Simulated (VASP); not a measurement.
# AlN (P6_3mc) in VASP: further runs

AlN is run at these levels: PBE; tasks: single point.

Everything below comes from runs of VASP 6.6.1. Logs are shortened: lines on timing, memory, paths and dates and some standing lists are left out, and cuts for length are marked.

**1. The cell of the first run**

Symmetry: P6_3mc, No. 186, hexagonal system. The conventional cell has a = 3.064 Å, b = 3.064 Å, c = 4.903 Å, α = 90.00°, β = 90.00°, γ = 120.00°. Al (site symmetry 3m) has 4 N at 1.86 to 1.89 Å within 2.5 Å. Within 2.5 Å of N (site symmetry 3m) lie 4 Al at 1.86 to 1.89 Å.

**2. Single point, PBE (strain -0.015 along x and y, -0.015 along z)**

Contents of INCAR:

```
  PREC = Accurate
  ENCUT = 600
  EDIFF = 1E-6
  ISMEAR = 0
  SIGMA = 0.05
  LREAL = F
  LASPH = T
  NELM = 120
  ALGO = Normal
  ISIF = 2
  LWAVE = F
  LCHARG = F
  GGA = PE
  NBANDS = 16
  GGA_COMPAT = F
```

Contents of KPOINTS:

```
regular mesh
0
Gamma
  12 12 6
```

Contents of POSCAR:

```
AlN
1.0
    3.0643371193      0.0000000000      0.0000000000
   -1.5321685597      2.6537937911      0.0000000000
    0.0000000000      0.0000000000      4.9033300000
Al N
2 2
Direct
    0.3333333333      0.6666666667      0.0000000000
    0.6666666667      0.3333333333      0.5000000000
    0.3333333333      0.6666666667      0.3850000000
    0.6666666667      0.3333333333      0.8850000000
```

Potentials or basis: VASP PAW PBE potentials, release 64 (Al, N).

Command:

```sh
> cat potpaw_PBE.64/Al/POTCAR potpaw_PBE.64/N/POTCAR > POTCAR
> mpirun -np 1 vasp_std > vasp.out
```

OUTCAR:

```text
PREC = Accurate
   ENCUT = 600
   EDIFF = 1E-6
   ISMEAR = 0
   LREAL = F
   LASPH = T
   NELM = 120
   ISIF = 2
   GGA = PE

 ion  position               nearest neighbor table
   1  0.333  0.667  0.000-   4 1.86   4 1.86   4 1.86   3 1.89   2 3.02   2 3.02   2 3.02   2 3.02
                             2 3.02   2 3.02
   2  0.667  0.333  0.500-   3 1.86   3 1.86   3 1.86   4 1.89   1 3.02   1 3.02   1 3.02   1 3.02
                             1 3.02   1 3.02
   3  0.333  0.667  0.385-   2 1.86   2 1.86   2 1.86   1 1.89
   4  0.667  0.333  0.885-   1 1.86   1 1.86   1 1.86   2 1.89

  LATTYP: Found a hexagonal cell.
 ALAT       =     3.0643371193
 C/A-ratio  =     1.6001274694

  Lattice vectors:

 A1 = (   3.0643371193,   0.0000000000,   0.0000000000)
 A2 = (  -1.5321685597,   2.6537937911,   0.0000000000)
 A3 = (   0.0000000000,   0.0000000000,   4.9033300000)

Analysis of symmetry for initial positions (statically):
=====================================================================
 Subroutine PRICEL returns:
 Original cell was already a primitive cell.

 Routine SETGRP: Setting up the symmetry group for a
 hexagonal supercell.

 Subroutine GETGRP returns: Found 12 space group operations
 (whereof  6 operations were pure point group operations)
 out of a pool of 24 trial point group operations.

The static configuration has the point symmetry C_3v.
 The point group associated with its full space group is C_6v.

Analysis of symmetry for dynamics (positions and initial velocities):
=====================================================================
 Subroutine PRICEL returns:
 Original cell was already a primitive cell.

 Routine SETGRP: Setting up the symmetry group for a
 hexagonal supercell.

 Subroutine GETGRP returns: Found 12 space group operations
 (whereof  6 operations were pure point group operations)
 out of a pool of 24 trial point group operations.

The dynamic configuration has the point symmetry C_3v.
 The point group associated with its full space group is C_6v.

 Subroutine INISYM returns: Found 12 space group operations
 (whereof  6 operations are pure point group operations),
 and found     1 'primitive' translations

----------------------------------------------------------------------------------------

                                     Primitive cell

  volume of cell :      39.8745

  direct lattice vectors                    reciprocal lattice vectors
     3.064337119  0.000000000  0.000000000     0.326334852  0.188409515  0.000000000
    -1.532168560  2.653793791  0.000000000     0.000000000  0.376819029  0.000000000
     0.000000000  0.000000000  4.903330000     0.000000000  0.000000000  0.203943035

  length of vectors
     3.064337119  3.064337119  4.903330000     0.376819029  0.376819029  0.203943035

  position of ions in fractional coordinates (direct lattice)
     0.333333333  0.666666667  0.000000000
     0.666666667  0.333333333  0.500000000
     0.333333333  0.666666667  0.385000000
     0.666666667  0.333333333  0.885000000

  ion indices of the primitive-cell ions
   primitive index   ion index
                 1           1
                 2           2
                 3           3
                 4           4

----------------------------------------------------------------------------------------

 KPOINTS: regular mesh

Automatic generation of k-mesh.
 Grid dimensions read from file:
 generate k-points for:   12   12    6

 Generating k-lattice:

  Cartesian coordinates                     Fractional coordinates (reciprocal lattice)
     0.027194571  0.015700793  0.000000000     0.083333333  0.000000000  0.000000000
     0.000000000  0.031401586  0.000000000     0.000000000  0.083333333  0.000000000
     0.000000000  0.000000000  0.033990506     0.000000000  0.000000000  0.166666667

  Length of vectors
     0.031401586  0.031401586  0.033990506

  Shift w.r.t. Gamma in fractional coordinates (k-lattice)
     0.000000000  0.000000000  0.000000000

 Subroutine IBZKPT returns following result:
 ===========================================

 Found     76 irreducible k-points:

 Following reciprocal coordinates:
            Coordinates               Weight
  0.000000  0.000000  0.000000      1.000000
  0.083333  0.000000  0.000000      6.000000
  0.166667  0.000000  0.000000      6.000000
  0.250000  0.000000  0.000000      6.000000
  0.333333  0.000000  0.000000      6.000000
  0.416667  0.000000  0.000000      6.000000
[... 16 lines left out ...]
  0.250000  0.000000  0.166667     12.000000
  0.333333  0.000000  0.166667     12.000000
 [... further k-points ...]
   k-points           NKPTS =     76   k-points in BZ     NKDIM =     76   number of bands    NBANDS=     16
   number of dos      NEDOS =    301   number of ions     NIONS =      4
   total plane-waves  NPLWV =  23040
   dimension x,y,z NGX =    24 NGY =   24 NGZ =   40
   dimension x,y,z NGXF=    48 NGYF=   48 NGZF=   80
   ions per type =               2   2
   NGX,Y,Z   is equivalent  to a cutoff of  13.02, 13.02, 13.56 a.u.
   NGXF,Y,Z  is equivalent  to a cutoff of  26.04, 26.04, 27.12 a.u.
 SYSTEM =  unknown system
   PREC   = accura    normal or accurate (medium, high low for compatibility)
   ISTART =      0    job   : 0-new  1-cont  2-samecut
   ICHARG =      2    charge: 1-file 2-atom 10-const
   ISPIN  =      1    spin polarized calculation?
   LNONCOLLINEAR =      F non collinear calculations
   LSORBIT =      F    spin-orbit coupling
   LASPH  =      T    aspherical Exc in radial PAW
   ENCUT  =  600.0 eV  44.10 Ry    6.64 a.u.   6.12  6.12  9.79*2*pi/ulx,y,z
   NELM   =    120;   NELMIN=  2; NELMDL= -5     # of ELM steps
   EDIFF  = 0.1E-05   stopping-criterion for ELM
   LREAL  =      F    real-space projection
   EDIFFG = 0.1E-04   stopping-criterion for IOM
   NSW    =      0    number of steps for IOM
   IBRION =     -1    ionic relax: 0-MD 1-quasi-New 2-CG
   NFREE  =      0    steps in history (QN), initial steepest desc. (CG)
   ISIF   =      2    stress and relaxation
   ISYM   =      2    0-nonsym 1-usesym 2-fastsym
   POTIM  = 0.5000    time-step for ionic-motion
   TEBEG  =    0.0;   TEEND  =   0.0 temperature during run
   PSTRESS=    0.0 pullay stress
   NELECT =      16.0000    total number of electrons
   NUPDOWN=      -1.0000    fix difference up-down
   EMIN   =  10.00;   EMAX   =-10.00  energy-range for DOS
   EFERMI =   0.00;   METHOD = LEGACY
   ISMEAR =     0;   SIGMA  =   0.05  broadening in eV -4-tet -1-fermi 0-gaus
   EFERMI_NEDOS =   21; number of points for ismear=-14 and -15
   IALGO  =     38    algorithm
   IMIX   =      4    mixing-type and parameters
     AMIX     =   0.40;   BMIX     =  1.00
     AMIX_MAG =   1.60;   BMIX_MAG =  1.00
  volume/ion in A,a.u.               =       9.97        67.27
  Fermi-wavevector in a.u.,A,eV,Ry     =   1.207489  2.281823 19.837701  1.458030
  Thomas-Fermi vector in A             =   2.343125
   LORBIT       =      0    0 simple, 1 ext, 2 COOP (PROOUT), +10 PAW based schemes
   GGA     = PE    functional components
   LHFCALC =     F    Hartree Fock is set to
   AEXX    =    0.0000 exact exchange contribution
   IVDW    =     0    specifies the selected vdW correction
   LEPSILON=     F    determine dielectric tensor
   LRPA    =     F    only Hartree local field effects (RPA)
 non-spin polarized calculation
 Gauss-broadening in eV      SIGMA  =   0.05
  energy-cutoff  :      600.00
  volume of cell :       39.87
 maximum number of plane-waves:      1362
   NGX = 13   NGY = 13   NGZ = 19

 number of electron      15.9999997 magnetization

 Free energy of the ion-electron system (eV)
  ---------------------------------------------------
  ext. energy  EPLUGINS =         0.00000000
  ---------------------------------------------------
  free energy    TOTEN  =       -29.66868282 eV

  energy without entropy =      -29.66868282  energy(sigma->0) =      -29.66868282

 E-fermi :   6.8695     XC(G=0): -11.1142

 val. band max:        6.6646882901   @ k =   0.0000   0.0000   0.0000
 cond. band min:      11.2355903521   @ k =   0.0000   0.0000   0.0000
 fundamental gap:      4.5709020619
 Fermi energy:         6.8695259377

 k-point     1 :       0.0000    0.0000    0.0000
  band No.  band energies     occupation
      1      -8.8650      2.00000
      2      -6.5704      2.00000
      3       0.4200      2.00000
      4       5.6960      2.00000
      5       5.6960      2.00000
      6       6.3593      2.00000
[... 8 lines left out ...]
     15      20.1711      0.00000
     16      20.1711      0.00000

 k-point     2 :       0.0833    0.0000    0.0000
  band No.  band energies     occupation
      1      -8.7715      2.00000
      2      -6.5168      2.00000
      3       0.5292      2.00000
      4       5.2766      2.00000
      5       5.5749      2.00000
      6       5.9554      2.00000
[... 8 lines left out ...]
     15      20.2308      0.00000
     16      20.2480      0.00000

 k-point     3 :       0.1667    0.0000    0.0000
  band No.  band energies     occupation
      1      -8.4988      2.00000
      2      -6.3702      2.00000
      3       0.8515      2.00000
      4       4.2493      2.00000
      5       5.0766      2.00000
      6       5.2918      2.00000
[... 8 lines left out ...]
     15      19.4248      0.00000
     16      19.7186      0.00000

 k-point     4 :       0.2500    0.0000    0.0000
  band No.  band energies     occupation
      1      -8.0730      2.00000
      2      -6.1756      2.00000
      3       1.3682      2.00000
      4       3.0423      2.00000
      5       4.0922      2.00000
      6       4.9680      2.00000
[... 8 lines left out ...]
     15      19.1968      0.00000
     16      20.2686      0.00000

 k-point     5 :       0.3333    0.0000    0.0000
  band No.  band energies     occupation
      1      -7.5479      2.00000
      2      -6.0139      2.00000
      3       1.9675      2.00000
      4       2.0381      2.00000
      5       3.2016      2.00000
      6       4.6873      2.00000
[... 8 lines left out ...]
     15      19.1815      0.00000
     16      21.4635      0.00000

 k-point     6 :       0.4167    0.0000    0.0000
  band No.  band energies     occupation
      1      -7.0310      2.00000
      2      -5.9776      2.00000
      3       1.2358      2.00000
      4       2.5564      2.00000
      5       2.7670      2.00000
      6       4.5009      2.00000
[... 8 lines left out ...]
     15      19.4861      0.00000
     16      22.3427      0.00000
[... 267 lines left out ...]
 k-point    21 :       0.0833    0.0000    0.1667
  band No.  band energies     occupation
      1      -8.6604      2.00000
      2      -6.7366      2.00000
      3       0.9088      2.00000
      4       5.3262      2.00000
      5       5.6228      2.00000
      6       5.6597      2.00000
[... 8 lines left out ...]
     15      19.7321      0.00000
     16      19.8785      0.00000

 k-point    22 :       0.1667    0.0000    0.1667
  band No.  band energies     occupation
      1      -8.3916      2.00000
      2      -6.5711      2.00000
      3       1.1737      2.00000
      4       4.3237      2.00000
      5       4.8457      2.00000
      6       5.3507      2.00000
[... 8 lines left out ...]
     15      19.5348      0.00000
     16      19.9086      0.00000

 k-point    23 :       0.2500    0.0000    0.1667
  band No.  band energies     occupation
      1      -7.9731      2.00000
      2      -6.3438      2.00000
      3       1.5283      2.00000
      4       3.2185      2.00000
      5       3.9048      2.00000
      6       5.0365      2.00000
[... 8 lines left out ...]
     15      19.4298      0.00000
     16      20.3509      0.00000

 k-point    24 :       0.3333    0.0000    0.1667
  band No.  band energies     occupation
      1      -7.4604      2.00000
      2      -6.1356      2.00000
      3       1.5449      2.00000
      4       2.5638      2.00000
      5       3.1742      2.00000
      6       4.7623      2.00000
[... 8 lines left out ...]
     15      19.5084      0.00000
     16      21.3720      0.00000

 [... further k-points ...]

------------------------ aborting loop because EDIFF is reached ----------------------------------------

  FORCE on cell =-STRESS in cart. coord.  units (eV):
  Direction    XX          YY          ZZ          XY          YZ          ZX
  --------------------------------------------------------------------------------------
  -------------------------------------------------------------------------------------
  Total        3.7503322      3.7503322      2.9813035     -0.0000000      0.0000000     -0.0000000
  in kB      150.6903657    150.6903657    119.7903777     -0.0000000      0.0000000     -0.0000000
  external PRESSURE =     140.3903697 kB  Pullay stress =       0.0000000 kB

 VOLUME and BASIS-vectors are now :
 -----------------------------------------------------------------------------
  energy-cutoff  :      600.00
  volume of cell :       39.87
      direct lattice vectors                 reciprocal lattice vectors
     3.064337119  0.000000000  0.000000000     0.326334852  0.188409515  0.000000000
    -1.532168560  2.653793791  0.000000000     0.000000000  0.376819029  0.000000000
     0.000000000  0.000000000  4.903330000     0.000000000  0.000000000  0.203943035

 POSITION                                       TOTAL-FORCE (eV/Angst)
 -----------------------------------------------------------------------------------
     -0.00000      1.76920      0.00000         0.000000      0.000000      0.183993
      1.53217      0.88460      2.45167        -0.000000     -0.000000      0.183993
     -0.00000      1.76920      1.88778         0.000000     -0.000000     -0.183993
      1.53217      0.88460      4.33945        -0.000000      0.000000     -0.183993
 -----------------------------------------------------------------------------------
    total drift:                                0.000000      0.000000      0.000271

  FREE ENERGIE OF THE ION-ELECTRON SYSTEM (eV)
  ---------------------------------------------------
  free  energy   TOTEN  =       -29.6686828234 eV

  energy  without entropy=      -29.6686828234  energy(sigma->0) =      -29.66868282
```

Wall time 40 s (1 thread of Intel Xeon 8481C, shared host); peak memory 0.18 GiB.

Results:

```yaml
Free_energy: -29.6687 eV
Pressure: 14.0 GPa
Largest_force: 0.184 eV/Å
Band_gap_on_the_k_mesh: 4.57 eV
```

Forces in eV/Å, atoms in the order of the input:
```
Al   0.000  0.000  0.184
Al   0.000  0.000  0.184
N    0.000  0.000 -0.184
N    0.000  0.000 -0.184
```

Stress tensor (GPa, compression positive):
```
15.07  0.00  0.00
 0.00 15.07  0.00
 0.00  0.00 11.98
```

Caveat: the cell differs from its parent crystal (strain -0.015 along x and y, -0.015 along z); the cell stands under pressure.

**3. Single point, PBE (strain -0.030 along x and y, -0.030 along z)**

Contents of INCAR:

```
SYSTEM = AlN
PREC = Accurate
ENCUT = 600
EDIFF = 1E-6
ISMEAR = 0
SIGMA = 0.05
LREAL = .False.
LASPH = .True.
NELM = 120
ALGO = Normal
ISIF = 2
LWAVE = .False.
LCHARG = .False.
GGA = PE
NBANDS = 16
GGA_COMPAT = .False.
```

Contents of KPOINTS:

```
Automatic mesh
0
Gamma
  12 12 6
  0 0 0
```

Contents of POSCAR:

```
AlN
1.0
    3.0176720870      0.0000000000      0.0000000000
   -1.5088360435      2.6133806877      0.0000000000
    0.0000000000      0.0000000000      4.8286600000
Al N
2 2
Direct
    0.3333333333      0.6666666667      0.0000000000
    0.6666666667      0.3333333333      0.5000000000
    0.3333333333      0.6666666667      0.3850000000
    0.6666666667      0.3333333333      0.8850000000
```

Potentials or basis: VASP PAW PBE potentials, release 64 (Al, N).

Command:

```sh
> cat potpaw_PBE.64/Al/POTCAR potpaw_PBE.64/N/POTCAR > POTCAR
> mpirun -np 1 vasp_std > vasp.out
```

It took 29 s on 1 thread of Intel Xeon (Emerald Rapids), shared host; peak memory 0.18 GiB.

The run converged. Its results:

| Item | Value |
| --- | --- |
| Free energy | -29.4419 eV |
| Pressure | 26.5 GPa |
| Largest force | 0.186 eV/Å |
| Band gap on the k mesh | 4.99 eV |

Forces on the atoms (eV/Å):
```
Al   0.000  0.000  0.186
Al   0.000  0.000  0.186
N    0.000  0.000 -0.186
N    0.000  0.000 -0.186
```

Stress tensor (GPa, compression positive):
```
28.04  0.00  0.00
 0.00 28.04  0.00
 0.00  0.00 23.40
```

Levels at points of the mesh, in eV from the valence-band top:
```
           k point  band 6  band 7  band 8  band 9  band 10  band 11
(0.00, 0.00, 0.00)   -0.32   -0.32    0.00    4.99     7.44    11.37
(0.50, 0.00, 0.00)   -2.29   -1.94   -0.79    5.98     6.10     8.94
(0.00, 0.00, 0.50)   -0.66   -0.66   -0.66    7.26     7.26    11.05
(0.50, 0.00, 0.50)   -1.62   -1.48   -1.48    5.59     5.59     9.75
```

Caveat: the cell differs from its parent crystal (strain -0.030 along x and y, -0.030 along z); the cell stands under pressure. A k mesh can miss the band edges.
